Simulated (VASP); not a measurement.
# CuAu (R-3m) in VASP: settings compared

Aim: see how the results for CuAu move with the level of theory and the settings. Levels: revPBE, BLYP, r2SCAN, HSE06. Tasks: relaxation of cell and atoms, single point.

All numbers are computed with VASP 6.6.1; they aren't measurements. Logs are shortened: lines on timing, memory, paths and dates and some standing lists are left out, and cuts for length are marked.

**1. The cell of the first run**

The structure is trigonal, space group R-3m (No. 166). The conventional cell has a = 2.886 Å, b = 2.886 Å, c = 12.769 Å, α = 90.00°, β = 90.00°, γ = 120.00°. Au (site symmetry -3m) has 6 Cu at 2.70 Å and 6 Au at 2.89 Å within 3.6 Å. Cu (site symmetry -3m) has 6 Au at 2.70 Å and 6 Cu at 2.89 Å within 3.6 Å.

**2. Relaxation of cell and atoms, revPBE**

INCAR

```
SYSTEM = CuAu
PREC = Accurate
ENCUT = 600
EDIFF = 1E-7
ISMEAR = -1
SIGMA = 0.05
LREAL = .FALSE.
LASPH = .TRUE.
NELM = 60
ALGO = Normal
ISIF = 3
LWAVE = .FALSE.
LCHARG = .FALSE.
GGA = RE
IBRION = 2
NSW = 60
EDIFFG = -0.01
```

KPOINTS

```
Automatic mesh
0
G
  11 11 11
  0 0 0
```

POSCAR

```
CuAu
1.0
    1.4430568479      0.8331492596      4.2561707609
   -1.4430568479      0.8331492596      4.2561707609
    0.0000000000     -1.6662985192      4.2561707609
Au Cu
1 1
Direct
    0.0000000000      0.0000000000      0.0000000000
    0.5000000000      0.5000000000      0.5000000000
```

Potentials or basis: VASP PAW PBE potentials, release 64 (Au, Cu).

Command:

```sh
cat potpaw_PBE.64/Au/POTCAR potpaw_PBE.64/Cu/POTCAR > POTCAR
mpirun -np 1 vasp_std > vasp.out
```

OUTCAR:

```text
SYSTEM = CuAu
   PREC = Accurate
   ENCUT = 600
   EDIFF = 1E-7
   ISMEAR = -1
   LREAL = .FALSE.
   LASPH = .TRUE.
   NELM = 60
   ISIF = 3
   GGA = RE
   IBRION = 2
   NSW = 60
   EDIFFG = -0.01

 ion  position               nearest neighbor table
   1  0.000  0.000  0.000-   2 2.70   2 2.70   2 2.70   2 2.70   2 2.70   2 2.70
   2  0.500  0.500  0.500-   1 2.70   1 2.70   1 2.70   1 2.70   1 2.70   1 2.70

  LATTYP: Found a trigonal (rhomboedric) cell.
 ALAT       =     4.5707264522
 COS(alpha) =     0.8006453295

  Lattice vectors:

 A1 = (   1.4430568479,   0.8331492596,   4.2561707609)
 A2 = (  -1.4430568479,   0.8331492596,   4.2561707609)
 A3 = (   0.0000000000,  -1.6662985192,   4.2561707609)

Analysis of symmetry for initial positions (statically):
=====================================================================
 Subroutine PRICEL returns:
 Original cell was already a primitive cell.

 Routine SETGRP: Setting up the symmetry group for a
 trigonal (rhombohedral) supercell.

 Subroutine GETGRP returns: Found 12 space group operations
 (whereof 12 operations were pure point group operations)
 out of a pool of 12 trial point group operations.

The static configuration has the point symmetry D_3d.

Analysis of symmetry for dynamics (positions and initial velocities):
=====================================================================
 Subroutine PRICEL returns:
 Original cell was already a primitive cell.

 Routine SETGRP: Setting up the symmetry group for a
 trigonal (rhombohedral) supercell.

 Subroutine GETGRP returns: Found 12 space group operations
 (whereof 12 operations were pure point group operations)
 out of a pool of 12 trial point group operations.

The dynamic configuration has the point symmetry D_3d.

 Subroutine INISYM returns: Found 12 space group operations
 (whereof 12 operations are pure point group operations),
 and found     1 'primitive' translations

----------------------------------------------------------------------------------------

                                     Primitive cell

  volume of cell :      30.7027

  direct lattice vectors                    reciprocal lattice vectors
     1.443056848  0.833149260  4.256170761     0.346486696  0.200044187  0.078317660
    -1.443056848  0.833149260  4.256170761    -0.346486696  0.200044187  0.078317660
     0.000000000 -1.666298519  4.256170761     0.000000000 -0.400088375  0.078317660

  length of vectors
     4.570726452  4.570726452  4.570726452     0.407681694  0.407681694  0.407681694

  position of ions in fractional coordinates (direct lattice)
[... 103 lines left out ...]
   LORBIT       =      0    0 simple, 1 ext, 2 COOP (PROOUT), +10 PAW based schemes
   GGA     = RE    functional components
   LHFCALC =     F    Hartree Fock is set to
   AEXX    =    0.0000 exact exchange contribution
   IVDW    =     0    specifies the selected vdW correction
   LEPSILON=     F    determine dielectric tensor
   LRPA    =     F    only Hartree local field effects (RPA)
 conjugate gradient relaxation of ions
 non-spin polarized calculation
  energy-cutoff  :      600.00
  volume of cell :       30.70
 maximum number of plane-waves:      1039
 NGX is ok and might be reduce to    40

--------------------------------------- Ionic step        1  -------------------------------------------

 number of electron      21.9999997 magnetization

 Free energy of the ion-electron system (eV)
  ---------------------------------------------------
  ext. energy  EPLUGINS =         0.00000000
  ---------------------------------------------------
  free energy    TOTEN  =        -6.06696348 eV

  energy without entropy =       -6.05906566  energy(sigma->0) =       -6.06301457

------------------------ aborting loop because EDIFF is reached ----------------------------------------

  FORCE on cell =-STRESS in cart. coord.  units (eV):
  Direction    XX          YY          ZZ          XY          YZ          ZX
  --------------------------------------------------------------------------------------
  -------------------------------------------------------------------------------------
  Total        0.3678768      0.3678768      0.8071771      0.0000000      0.0000000      0.0000000
  in kB       19.1971378     19.1971378     42.1214093      0.0000000      0.0000000      0.0000000
  external PRESSURE =      26.8385616 kB  Pullay stress =       0.0000000 kB
[... 203 lines left out ...]
--------------------------------------- Ionic step        7  -------------------------------------------

 number of electron      22.0000003 magnetization

 Free energy of the ion-electron system (eV)
  ---------------------------------------------------
  ext. energy  EPLUGINS =         0.00000000
  ---------------------------------------------------
  free energy    TOTEN  =        -6.07966437 eV

  energy without entropy =       -6.07528479  energy(sigma->0) =       -6.07747458

 E-fermi :   7.9167     XC(G=0): -12.1552

 val. band max:        7.8984966287   @ k =   0.3636   0.3636   0.0909
 cond. band min:       7.9216479140   @ k =  -0.4545   0.3636   0.1818
 fundamental gap:      0.0231512853
 Fermi energy:         7.9167180268

 k-point     1 :       0.0000    0.0000    0.0000
  band No.  band energies     occupation
      1      -1.3791      2.00000
      2       1.4983      2.00000
      3       3.2081      2.00000
      4       3.2081      2.00000
      5       4.3535      2.00000
      6       4.3535      2.00000
      7       5.1331      2.00000
      8       5.7161      2.00000
      9       5.7161      2.00000
     10       6.2936      2.00000
     11       6.2936      2.00000
     12       7.4926      1.99959
     13      11.7216      0.00000
     14      22.6917      0.00000
[... 401 lines left out ...]
      2       2.4839      2.00000
      3       2.7791      2.00000
      4       2.7967      2.00000
      5       3.9249      2.00000
      6       5.1010      2.00000
      7       5.1275      2.00000
      8       5.5074      2.00000
      9       5.5184      2.00000
     10       6.1767      2.00000
     11       6.2770      2.00000
     12      12.2480      0.00000
     13      12.6369      0.00000
     14      16.2693      0.00000
     15      17.5426      0.00000

 [... further k-points ...]

------------------------ aborting loop because EDIFF is reached ----------------------------------------

  FORCE on cell =-STRESS in cart. coord.  units (eV):
  Direction    XX          YY          ZZ          XY          YZ          ZX
  --------------------------------------------------------------------------------------
  -------------------------------------------------------------------------------------
  Total       -0.0071892     -0.0071892     -0.0068812     -0.0000000      0.0000000     -0.0000000
  in kB       -0.3682801     -0.3682801     -0.3524995     -0.0000000      0.0000000     -0.0000000
  external PRESSURE =      -0.3630199 kB  Pullay stress =       0.0000000 kB
[... 17 lines left out ...]
  FREE ENERGIE OF THE ION-ELECTRON SYSTEM (eV)
  ---------------------------------------------------
  free  energy   TOTEN  =        -6.0796643720 eV

  energy  without entropy=       -6.0752847866  energy(sigma->0) =       -6.07747458

 reached required accuracy - stopping structural energy minimisation
```

Run time: 11 min. Hardware: 1 thread of Intel Xeon Platinum 8259CL at 2.50GHz (Skylake/Cascade Lake), shared host; peak memory 0.33 GiB.

What came out:

```yaml
Free_energy: -6.0797 eV
Relaxed_volume: 15.64 Å³/atom
Relaxed_cell: a = 4.709 Å, b = 4.709 Å, c = 4.709 Å, α = 35.38°, β = 35.38°, γ = 35.38°
Space_group_after_relaxing_to_0.1_Å: R-3m (No. 166)
Energy_gained_by_relaxing: 6.4 meV/atom
Ionic_steps: 7
Pressure_after_relaxing: 0.0 GPa
Band_gap_on_the_k_mesh: zero (bands 11 and 12 overlap by 4.23 eV)
```

The path:
| step | energy change (eV) | largest force (eV/Å) | pressure (GPa) | volume (Å³) |
| --- | --- | --- | --- | --- |
| 1 | 0.0000 | 0.0000 | 2.68 | 30.70 |
| 2 | -0.0042 | 0.0000 | -2.13 | 31.86 |
| 3 | -0.0067 | 0.0000 | -0.35 | 31.41 |
| 4 | -0.0088 | 0.0000 | -0.31 | 31.38 |
| 5 | -0.0127 | 0.0000 | -0.09 | 31.29 |
| 6 | -0.0127 | 0.0000 | -0.03 | 31.27 |
| 7 | -0.0127 | 0.0000 | -0.04 | 31.28 |

Final structure:
```cif
data_structure
_symmetry_space_group_name_H-M 'P 1'
_symmetry_Int_Tables_number 1
_cell_length_a 4.7091
_cell_length_b 4.7091
_cell_length_c 4.7091
_cell_angle_alpha 35.379
_cell_angle_beta 35.379
_cell_angle_gamma 35.379
_cell_volume 31.28
loop_
_atom_site_label
_atom_site_type_symbol
_atom_site_fract_x
_atom_site_fract_y
_atom_site_fract_z
_atom_site_occupancy
Au1 Au 0.00000 0.00000 0.00000 1
Cu1 Cu 0.50000 0.50000 0.50000 1
```

Levels at points of the mesh, in eV from the Fermi level:
```
           k point  band 7  band 8  band 9  band 10  band 11  band 12  band 13  band 14  band 15
(0.00, 0.00, 0.00)   -2.78   -2.20   -2.20    -1.62    -1.62    -0.42     3.80    14.77    16.54
```

Caveat: the PAW data sets were made with another functional, which shifts forces and pressure a little; spin-orbit coupling is left out, which moves the levels of the heavy elements.

**3. Relaxation of cell and atoms, BLYP**

INCAR

```
PREC     = Accurate       # precision mode
ENCUT    = 600            # plane-wave cutoff, eV
EDIFF    = 1E-6           # SCF threshold, eV
ISMEAR   = -1             # smearing method
SIGMA    = 0.05           # smearing width, eV
LREAL    = False          # projectors in reciprocal space
LASPH    = True           # aspherical terms in the spheres
NELM     = 60             # most SCF steps
ALGO     = Fast           # electronic algorithm
ISIF     = 3              # what is computed and relaxed
LWAVE    = False          # write WAVECAR
LCHARG   = False          # write CHGCAR
GGA      = B5             # functional
ALDAX    = 1.0          
AGGAX    = 1.0          
AGGAC    = 1.0          
ALDAC    = 0.0          
IBRION   = 2              # ionic algorithm
NSW      = 60             # ionic steps
EDIFFG   = -0.01          # ionic threshold
```

KPOINTS

```
Automatic mesh
0
Gamma
  11 11 11
```

POSCAR is that of step 2.

Potentials or basis: VASP PAW PBE potentials, release 64 (Au, Cu).

Command:

```sh
cat potpaw_PBE.64/Au/POTCAR potpaw_PBE.64/Cu/POTCAR > POTCAR
mpirun -np 1 vasp_std > vasp.out
```

Run time: 47 min. Hardware: 1 thread of Intel Xeon Platinum 8259CL at 2.50GHz (Skylake/Cascade Lake), shared host; peak memory 0.36 GiB.

Results (log left out):

```yaml
Free_energy: -5.4308 eV
Relaxed_volume: 16.64 Å³/atom
Relaxed_cell: a = 4.547 Å, b = 4.547 Å, c = 4.547 Å, α = 38.86°, β = 38.86°, γ = 38.86°
Space_group_after_relaxing_to_0.1_Å: R-3m (No. 166)
Energy_gained_by_relaxing: 35.9 meV/atom
Ionic_steps: 29
Pressure_after_relaxing: 0.0 GPa
Band_gap_on_the_k_mesh: zero (bands 11 and 12 overlap by 4.02 eV)
```

Stress tensor (GPa, compression positive):
```
-0.07  0.00  0.00
 0.00 -0.07  0.00
 0.00  0.00  0.09
```

Step by step:
| step | energy change (eV) | largest force (eV/Å) | pressure (GPa) | volume (Å³) |
| --- | --- | --- | --- | --- |
| 1 | 0.0000 | 0.0000 | 9.54 | 30.70 |
| 2 | -0.0345 | 0.0000 | -5.08 | 34.95 |
| 3 | -0.0643 | 0.0000 | 0.01 | 33.09 |
| 4 | -0.0642 | 0.0000 | -0.10 | 33.14 |
| 5 | -0.0653 | 0.0000 | -0.08 | 33.15 |
| 6 | -0.0683 | 0.0000 | 0.19 | 33.20 |
| 7 | -0.0719 | 0.0000 | 0.62 | 33.27 |
| 8 | -0.0710 | 0.0000 | -1.27 | 33.59 |
| 9 | -0.0718 | 0.0000 | 0.54 | 33.36 |
| 10 | -0.0717 | 0.0000 | -0.59 | 33.41 |
| 11 | -0.0718 | 0.0000 | -0.11 | 33.38 |
| 12 | -0.0718 | 0.0000 | -0.12 | 33.37 |
| 13 | -0.0718 | 0.0000 | -0.10 | 33.36 |
| 14 | -0.0718 | 0.0000 | -0.10 | 33.36 |
| 15 | -0.0718 | 0.0000 | -0.30 | 33.36 |
| 16 | -0.0718 | 0.0000 | 0.61 | 33.23 |
| 17 | -0.0719 | 0.0000 | 0.07 | 33.29 |
| 18 | -0.0719 | 0.0000 | -0.02 | 33.29 |
| 19 | -0.0719 | 0.0000 | 0.09 | 33.29 |
| 20 | -0.0719 | 0.0000 | -0.29 | 33.29 |
| 21 | -0.0718 | 0.0000 | 0.66 | 33.19 |
| 22 | -0.0719 | 0.0000 | 0.15 | 33.26 |
| 23 | -0.0719 | 0.0000 | 0.28 | 33.27 |
| 24 | -0.0719 | 0.0000 | 0.32 | 33.28 |
| 25 | -0.0719 | 0.0000 | 0.00 | 33.29 |
| 26 | -0.0719 | 0.0000 | 0.07 | 33.29 |
| 27 | -0.0719 | 0.0000 | 0.02 | 33.29 |
| 28 | -0.0719 | 0.0000 | 0.05 | 33.29 |
| 29 | -0.0719 | 0.0000 | -0.02 | 33.29 |

Final structure:
```yaml
crystal:
  lattice:
    - [1.51284, 0.87344, 4.19841]
    - [-1.51284, 0.87344, 4.19841]
    - [0.00000, -1.74688, 4.19841]
  atoms:
    - { symbol: Au, position: [0.00000, 0.00000, 0.00000] }
    - { symbol: Cu, position: [0.50000, 0.50000, 0.50000] }
```

Levels at points of the mesh, in eV from the Fermi level:
```
           k point  band 8  band 9  band 10  band 11  band 12  band 13  band 14  band 15
(0.00, 0.00, 0.00)   -2.03   -2.03    -1.44    -1.44     0.94     5.09    14.30    14.30
```

Caveat: the PAW data sets were made with another functional, which shifts forces and pressure a little; spin-orbit coupling is left out, which moves the levels of the heavy elements.

**4. Relaxation of cell and atoms, r2SCAN**

POSCAR is that of step 3.

INCAR.step1

```
ALGO = Normal
EDIFF = 1E-5
EDIFFG = -0.005
ENCUT = 650
GGA = PE
GGA_COMPAT = False
IBRION = 2
ISIF = 3
ISMEAR = -1
KPAR = 8
LASPH = True
LCHARG = False
LREAL = False
LWAVE = True
NELM = 120
NELMIN = 4
NSW = 100
PREC = Accurate
SIGMA = 0.05
```

INCAR.step2

```
ALGO = Normal
EDIFF = 1E-7
EDIFFG = -0.01
ENCUT = 650
GGA_COMPAT = False
IBRION = 2
ISIF = 3
ISMEAR = -1
ISTART = 1
KPAR = 8
LASPH = True
LCHARG = False
LMIXTAU = True
LREAL = False
LWAVE = False
METAGGA = R2SCAN
NELM = 120
NELMIN = 4
NSW = 60
PREC = Accurate
SIGMA = 0.05
```

KPOINTS

```
k-points
0
Gamma
  11 11 11
```

Command:

```sh
cat potpaw_PBE.64/Au/POTCAR potpaw_PBE.64/Cu/POTCAR > POTCAR
cp INCAR.step1 INCAR
mpirun -np 8 vasp_std > vasp.out
cp INCAR.step2 INCAR
mpirun -np 8 vasp_std > vasp.out
```

Wall time 9.7 min (8 MPI ranks of Intel Xeon 6975P-C (Granite Rapids), shared host); peak memory 0.41 GiB.

Results (log left out):

```
Free energy                           : -61.3821 eV
Relaxed volume                        : 14.85 Å³/atom
Relaxed cell                          : a = 4.605 Å, b = 4.605 Å, c = 4.605 Å, α = 35.68°, β = 35.68°, γ = 35.68°
Space group after relaxing (to 0.1 Å) : R-3m (No. 166)
Energy gained by relaxing             : 8.6 meV/atom
Ionic steps                           : 11
Pressure after relaxing               : 0.0 GPa
Band gap on the k mesh                : zero (bands 11 and 12 overlap by 4.57 eV)
```

Stress tensor (GPa, compression positive):
```
 0.04  0.00  0.00
 0.00  0.04  0.00
 0.00  0.00 -0.05
```

The path:
```tsv
step	energy change (eV)	largest force (eV/Å)	pressure (GPa)	volume (Å³)
1	0.0000	0.0000	-4.34	30.70
2	-0.0009	0.0000	4.85	28.89
3	-0.0134	0.0000	0.01	29.76
4	-0.0134	0.0000	0.11	29.74
5	-0.0143	0.0000	0.13	29.72
6	-0.0166	0.0000	0.25	29.66
7	-0.0124	0.0000	1.01	29.53
8	-0.0170	0.0000	0.36	29.64
9	-0.0170	0.0000	0.41	29.62
10	-0.0164	0.0000	-1.03	29.90
11	-0.0171	0.0000	0.01	29.70
```

Final structure:
```cif
data_structure
_symmetry_space_group_name_H-M 'P 1'
_symmetry_Int_Tables_number 1
_cell_length_a 4.6052
_cell_length_b 4.6052
_cell_length_c 4.6052
_cell_angle_alpha 35.679
_cell_angle_beta 35.679
_cell_angle_gamma 35.679
_cell_volume 29.70
loop_
_atom_site_label
_atom_site_type_symbol
_atom_site_fract_x
_atom_site_fract_y
_atom_site_fract_z
_atom_site_occupancy
Au1 Au 0.00000 0.00000 0.00000 1
Cu1 Cu 0.50000 0.50000 0.50000 1
```

Levels at points of the mesh, in eV from the Fermi level:
| k point | band 8 | band 9 | band 10 | band 11 | band 12 | band 13 | band 14 | band 15 |
| --- | --- | --- | --- | --- | --- | --- | --- | --- |
| (0.00, 0.00, 0.00) | -2.47 | -2.47 | -1.80 | -1.80 | -0.47 | 4.41 | 15.55 | 17.61 |

Caveat: the PAW data sets were made with another functional, which shifts forces and pressure a little; spin-orbit coupling is left out, which moves the levels of the heavy elements.

[end of part 1 of 2]

The gap in the log of VASP goes by the Fermi energy; the results here count the filled bands.